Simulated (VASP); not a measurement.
# Sb (Im-3m) in VASP: single point with PBE

Aim: the single point of Sb with PBE.

Everything below comes from runs of VASP 6.6.1. Logs are shortened: lines on timing, memory, paths and dates and some standing lists are left out, and cuts for length are marked.

## Step 1: The cell of the first run

The structure is cubic, space group Im-3m (No. 229). The conventional cell has a = 3.792 Å, b = 3.792 Å, c = 3.792 Å, α = 90.00°, β = 90.00°, γ = 90.00°. Sb (site symmetry m-3m) has 14 Sb at 3.28 to 3.79 Å within 4.3 Å.

This isn't the form of Sb at room conditions, which is rhombohedral.

## Step 2: Single point, PBE, non-collinear spin, zero start, spin-orbit coupling

Input file INCAR:

```
SYSTEM = Sb
PREC = Accurate
ENCUT = 520
EDIFF = 1E-6
ISMEAR = -1
SIGMA = 0.05
LREAL = .FALSE.
LASPH = .TRUE.
NELM = 150
ALGO = Normal
ISIF = 2
LWAVE = .FALSE.
LCHARG = .TRUE.
MAGMOM = 0 0 0
LORBIT = 11
LSORBIT = .TRUE.
GGA_COMPAT = .FALSE.
LORBMOM = .TRUE.
GGA = PE
LVHAR = .TRUE.
NBANDS = 16
```

Input file KPOINTS:

```
regular mesh
0
G
  17 17 17
  0 0 0
```

Input file POSCAR:

```
Sb
1.0
   -1.8959232765      1.8959232765      1.8959232765
    1.8959232765     -1.8959232765      1.8959232765
    1.8959232765      1.8959232765     -1.8959232765
Sb
1
Direct
    0.0000000000      0.0000000000      0.0000000000
```

Potentials or basis: VASP PAW PBE potentials, release 64 (Sb).

On the command line:

```
cat potpaw_PBE.64/Sb/POTCAR > POTCAR
mpirun -np 1 vasp_ncl > vasp.out
```

OUTCAR:

```text
SYSTEM = Sb
   PREC = Accurate
   ENCUT = 520
   EDIFF = 1E-6
   ISMEAR = -1
   LREAL = .FALSE.
   LASPH = .TRUE.
   NELM = 150
   ISIF = 2
   LORBIT = 11
   LSORBIT = .TRUE.
   GGA = PE

 ion  position               nearest neighbor table
   1  0.000  0.000  0.000-

  LATTYP: Found a body centered cubic cell.
 ALAT       =     3.7918465530

  Lattice vectors:

 A1 = (  -1.8959232765,   1.8959232765,   1.8959232765)
 A2 = (   1.8959232765,  -1.8959232765,   1.8959232765)
 A3 = (   1.8959232765,   1.8959232765,  -1.8959232765)

Analysis of symmetry for initial positions (statically):
=====================================================================
 Subroutine PRICEL returns:
 Original cell was already a primitive cell.

 Routine SETGRP: Setting up the symmetry group for a
 body centered cubic supercell.

 Subroutine GETGRP returns: Found 48 space group operations
 (whereof 48 operations were pure point group operations)
 out of a pool of 48 trial point group operations.

The static configuration has the point symmetry O_h .

Analysis of symmetry for dynamics (positions and initial velocities):
=====================================================================
 Subroutine PRICEL returns:
 Original cell was already a primitive cell.

 Routine SETGRP: Setting up the symmetry group for a
 body centered cubic supercell.

 Subroutine GETGRP returns: Found 48 space group operations
 (whereof 48 operations were pure point group operations)
 out of a pool of 48 trial point group operations.

The dynamic configuration has the point symmetry O_h .

Analysis of structural, dynamic, and magnetic symmetry:
=====================================================================
 Subroutine PRICEL returns:
 Original cell was already a primitive cell.

 Routine SETGRP: Setting up the symmetry group for a
 body centered cubic supercell.

 Subroutine GETGRP returns: Found 48 space group operations
 (whereof 48 operations were pure point group operations)
 out of a pool of 48 trial point group operations.

The overall configuration has the point symmetry O_h .

 Subroutine INISYM returns: Found 48 space group operations
 (whereof 48 operations are pure point group operations),
 and found     1 'primitive' translations

----------------------------------------------------------------------------------------

                                     Primitive cell

  volume of cell :      27.2598

  direct lattice vectors                    reciprocal lattice vectors
    -1.895923277  1.895923277  1.895923277     0.000000000  0.263723752  0.263723752
     1.895923277 -1.895923277  1.895923277     0.263723752  0.000000000  0.263723752
     1.895923277  1.895923277 -1.895923277     0.263723752  0.263723752  0.000000000

  length of vectors
     3.283835442  3.283835442  3.283835442     0.372961707  0.372961707  0.372961707

  position of ions in fractional coordinates (direct lattice)
     0.000000000  0.000000000  0.000000000

  ion indices of the primitive-cell ions
   primitive index   ion index
                 1           1

----------------------------------------------------------------------------------------

 KPOINTS: regular mesh

Automatic generation of k-mesh.
 Grid dimensions read from file:
 generate k-points for:   17   17   17

 Generating k-lattice:

  Cartesian coordinates                     Fractional coordinates (reciprocal lattice)
     0.000000000  0.015513162  0.015513162     0.058823529  0.000000000  0.000000000
     0.015513162  0.000000000  0.015513162     0.000000000  0.058823529  0.000000000
     0.015513162  0.015513162  0.000000000     0.000000000  0.000000000  0.058823529

  Length of vectors
     0.021938924  0.021938924  0.021938924

  Shift w.r.t. Gamma in fractional coordinates (k-lattice)
     0.000000000  0.000000000  0.000000000

 Subroutine IBZKPT returns following result:
 ===========================================

 Found    165 irreducible k-points:

 Following reciprocal coordinates:
            Coordinates               Weight
  0.000000  0.000000  0.000000      1.000000
  0.058824  0.000000  0.000000     12.000000
  0.117647  0.000000  0.000000     12.000000
  0.176471  0.000000  0.000000     12.000000
  0.235294  0.000000  0.000000     12.000000
  0.294118  0.000000  0.000000     12.000000
[... 16 lines left out ...]
  0.411765  0.117647  0.000000     48.000000
  0.176471  0.176471  0.000000     24.000000
 [... further k-points ...]
   k-points           NKPTS =    165   k-points in BZ     NKDIM =    165   number of bands    NBANDS=     16
   number of dos      NEDOS =    301   number of ions     NIONS =      1
   total plane-waves  NPLWV =  13824
   dimension x,y,z NGX =    24 NGY =   24 NGZ =   24
   dimension x,y,z NGXF=    48 NGYF=   48 NGZF=   48
   ions per type =               1
   NGX,Y,Z   is equivalent  to a cutoff of  12.15, 12.15, 12.15 a.u.
   NGXF,Y,Z  is equivalent  to a cutoff of  24.30, 24.30, 24.30 a.u.
 SYSTEM =  Sb
   PREC   = accura    normal or accurate (medium, high low for compatibility)
   ISTART =      0    job   : 0-new  1-cont  2-samecut
   ICHARG =      2    charge: 1-file 2-atom 10-const
   ISPIN  =      1    spin polarized calculation?
   LNONCOLLINEAR =      T non collinear calculations
   LSORBIT =      T    spin-orbit coupling
   LASPH  =      T    aspherical Exc in radial PAW
   ENCUT  =  520.0 eV  38.22 Ry    6.18 a.u.   6.11  6.11  6.11*2*pi/ulx,y,z
   NELM   =    150;   NELMIN=  2; NELMDL= -5     # of ELM steps
   EDIFF  = 0.1E-05   stopping-criterion for ELM
   LREAL  =      F    real-space projection
   EDIFFG = 0.1E-04   stopping-criterion for IOM
   NSW    =      0    number of steps for IOM
   IBRION =     -1    ionic relax: 0-MD 1-quasi-New 2-CG
   NFREE  =      0    steps in history (QN), initial steepest desc. (CG)
   ISIF   =      2    stress and relaxation
   ISYM   =      2    0-nonsym 1-usesym 2-fastsym
   POTIM  = 0.5000    time-step for ionic-motion
   TEBEG  =    0.0;   TEEND  =   0.0 temperature during run
   PSTRESS=    0.0 pullay stress
   NELECT =       5.0000    total number of electrons
   NUPDOWN=      -1.0000    fix difference up-down
   EMIN   =  10.00;   EMAX   =-10.00  energy-range for DOS
   EFERMI =   0.00;   METHOD = LEGACY
   ISMEAR =    -1;   SIGMA  =   0.05  broadening in eV -4-tet -1-fermi 0-gaus
   EFERMI_NEDOS =   21; number of points for ismear=-14 and -15
   IALGO  =     38    algorithm
   IMIX   =      4    mixing-type and parameters
     AMIX     =   0.40;   BMIX     =  1.00
     AMIX_MAG =   1.60;   BMIX_MAG =  1.00
  volume/ion in A,a.u.               =      27.26       183.96
  Fermi-wavevector in a.u.,A,eV,Ry     =   0.930159  1.757747 11.771715  0.865197
  Thomas-Fermi vector in A             =   2.056518
   LORBIT       =     11    0 simple, 1 ext, 2 COOP (PROOUT), +10 PAW based schemes
   GGA     = PE    functional components
   LHFCALC =     F    Hartree Fock is set to
   AEXX    =    0.0000 exact exchange contribution
   IVDW    =     0    specifies the selected vdW correction
   LEPSILON=     F    determine dielectric tensor
   LRPA    =     F    only Hartree local field effects (RPA)
  energy-cutoff  :      520.00
  volume of cell :       27.26
 maximum number of plane-waves:      1486
   NGX = 13   NGY = 13   NGZ = 13

 number of electron       5.0000000 magnetization       0.0000000     -0.0000000      0.0000000

 number of electron       5.0000000 magnetization      -0.0000000     -0.0000000      0.0000000

 number of electron       5.0000000 magnetization       0.0000000      0.0000000      0.0000000

 number of electron       5.0000000 magnetization      -0.0000000     -0.0000000     -0.0000000

 Free energy of the ion-electron system (eV)
  ---------------------------------------------------
  ext. energy  EPLUGINS =         0.00000000
  ---------------------------------------------------
  free energy    TOTEN  =        -3.97446692 eV

  energy without entropy =       -3.96738704  energy(sigma->0) =       -3.97092698

 E-fermi :   8.3050     XC(G=0): -10.1725

 val. band max:        8.2959556946   @ k =   0.2353   0.0000   0.0000
 cond. band min:       8.3246129062   @ k =  -0.4118   0.4118   0.2941
 fundamental gap:      0.0286572116
 Fermi energy:         8.3049617715

 k-point     1 :       0.0000    0.0000    0.0000
  band No.  band energies     occupation
      1      -4.4506      1.00000
      2      -4.4506      1.00000
      3      12.8478      0.00000
      4      12.8478      0.00000
      5      14.0929      0.00000
      6      14.0929      0.00000
[... 8 lines left out ...]
     15      20.0753      0.00000
     16      20.0753      0.00000

 k-point     2 :       0.0588    0.0000    0.0000
  band No.  band energies     occupation
      1      -4.3790      1.00000
      2      -4.3790      1.00000
      3      12.5581      0.00000
      4      12.5581      0.00000
      5      13.6419      0.00000
      6      13.6419      0.00000
[... 8 lines left out ...]
     15      19.6407      0.00000
     16      19.6407      0.00000

 k-point     3 :       0.1176    0.0000    0.0000
  band No.  band energies     occupation
      1      -4.1648      1.00000
      2      -4.1648      1.00000
      3      11.5375      0.00000
      4      11.5375      0.00000
      5      12.8417      0.00000
      6      12.8417      0.00000
[... 8 lines left out ...]
     15      19.8272      0.00000
     16      19.8272      0.00000

 k-point     4 :       0.1765    0.0000    0.0000
  band No.  band energies     occupation
      1      -3.8096      1.00000
      2      -3.8096      1.00000
      3       9.9838      0.00000
      4       9.9838      0.00000
      5      12.1106      0.00000
      6      12.1106      0.00000
[... 8 lines left out ...]
     15      20.0941      0.00000
     16      20.0941      0.00000
[... 324 lines left out ...]
 k-point    22 :       0.3529    0.1176    0.0000
  band No.  band energies     occupation
      1      -1.0211      1.00000
      2      -1.0211      1.00000
      3       3.9782      1.00000
      4       3.9782      1.00000
      5       8.7971      0.00005
      6       8.7971      0.00005
[... 8 lines left out ...]
     15      22.8595      0.00000
     16      22.8595      0.00000

 k-point    23 :       0.4118    0.1176    0.0000
  band No.  band energies     occupation
      1      -0.4277      1.00000
      2      -0.4277      1.00000
      3       3.1248      1.00000
      4       3.1248      1.00000
      5       8.6240      0.00169
      6       8.6240      0.00169
[... 8 lines left out ...]
     15      21.9580      0.00000
     16      21.9580      0.00000

 k-point    24 :       0.1765    0.1765    0.0000
  band No.  band energies     occupation
      1      -2.5607      1.00000
      2      -2.5607      1.00000
      3       7.1136      1.00000
      4       7.1136      1.00000
      5       9.2514      0.00000
      6       9.2514      0.00000
[... 8 lines left out ...]
     15      20.9252      0.00000
     16      20.9252      0.00000

 [... further k-points ...]
[... 5 lines left out ...]
  --------------------------------------------------------------------------------------
  -------------------------------------------------------------------------------------
  Total        0.0011697      0.0011697      0.0011697      0.0000000      0.0000000     -0.0000000
  in kB        0.0687472      0.0687472      0.0687472      0.0000000      0.0000000     -0.0000000
  external PRESSURE =       0.0687472 kB  Pullay stress =       0.0000000 kB

 VOLUME and BASIS-vectors are now :
 -----------------------------------------------------------------------------
  energy-cutoff  :      520.00
  volume of cell :       27.26
      direct lattice vectors                 reciprocal lattice vectors
    -1.895923277  1.895923277  1.895923277     0.000000000  0.263723752  0.263723752
     1.895923277 -1.895923277  1.895923277     0.263723752  0.000000000  0.263723752
     1.895923277  1.895923277 -1.895923277     0.263723752  0.263723752  0.000000000

 POSITION                                       TOTAL-FORCE (eV/Angst)
 -----------------------------------------------------------------------------------
      0.00000      0.00000      0.00000         0.000000      0.000000      0.000000
 -----------------------------------------------------------------------------------
    total drift:                                0.000000      0.000000      0.000000

  FREE ENERGIE OF THE ION-ELECTRON SYSTEM (eV)
  ---------------------------------------------------
  free  energy   TOTEN  =        -3.9744669242 eV

  energy  without entropy=       -3.9673870394  energy(sigma->0) =       -3.97092698

 orbital moment (x)

 # of ion     p       d       tot
 ----------------------------------------
  1         0.000  -0.000  -0.000
 ----------------------------------------
            0.000  -0.000  -0.000

 orbital moment (y)

 # of ion     p       d       tot
 ----------------------------------------
  1         0.000   0.000   0.000
 ----------------------------------------
            0.000   0.000   0.000

 orbital moment (z)

 # of ion     p       d       tot
 ----------------------------------------
  1         0.000   0.000   0.000
 ----------------------------------------
            0.000   0.000   0.000

 Spin-Orbit-Coupling matrix elements

 Ion:    1  E_soc:     -0.1401408
 l=   1
     0.0000000    -0.0231484    -0.0231484
    -0.0231484     0.0000000    -0.0231484
    -0.0231484    -0.0231484     0.0000000
 l=   2
     0.0000000    -0.0000529     0.0000000    -0.0000529    -0.0001555
    -0.0000529     0.0000000    -0.0001166    -0.0000529    -0.0000389
     0.0000000    -0.0001166     0.0000000    -0.0001166     0.0000000
    -0.0000529    -0.0000529    -0.0001166     0.0000000    -0.0000389
    -0.0001555    -0.0000389     0.0000000    -0.0000389     0.0000000
 l=   3
     0.0000000     0.0000000     0.0000000     0.0000000     0.0000000     0.0000000     0.0000000
     0.0000000     0.0000000     0.0000000     0.0000000     0.0000000     0.0000000     0.0000000
     0.0000000     0.0000000     0.0000000     0.0000000     0.0000000     0.0000000     0.0000000
     0.0000000     0.0000000     0.0000000     0.0000000     0.0000000     0.0000000     0.0000000
     0.0000000     0.0000000     0.0000000     0.0000000     0.0000000     0.0000000     0.0000000
     0.0000000     0.0000000     0.0000000     0.0000000     0.0000000     0.0000000     0.0000000
     0.0000000     0.0000000     0.0000000     0.0000000     0.0000000     0.0000000     0.0000000

 total charge

# of ion       s       p       d       tot
------------------------------------------
    1        1.246   1.051   0.037   2.333

 magnetization (x)

# of ion       s       p       d       tot
------------------------------------------
    1        0.000  -0.000  -0.000   0.000

 magnetization (y)

# of ion       s       p       d       tot
------------------------------------------
    1       -0.000  -0.000   0.000  -0.000

 magnetization (z)

# of ion       s       p       d       tot
------------------------------------------
    1       -0.000   0.000  -0.000  -0.000
```

It took 2.7 min on 1 thread of Intel Xeon 8259CL, shared host; peak memory 0.26 GiB.

What came out:

- Free energy: -3.9745 eV
- Pressure: 0.0 GPa
- Net moment: 0.00 μB per cell
- Valence electrons inside the program's atomic spheres: Sb 2.33

Moments on the atoms (μB; x, y, z):
```
Sb  0.00 0.00 0.00
```
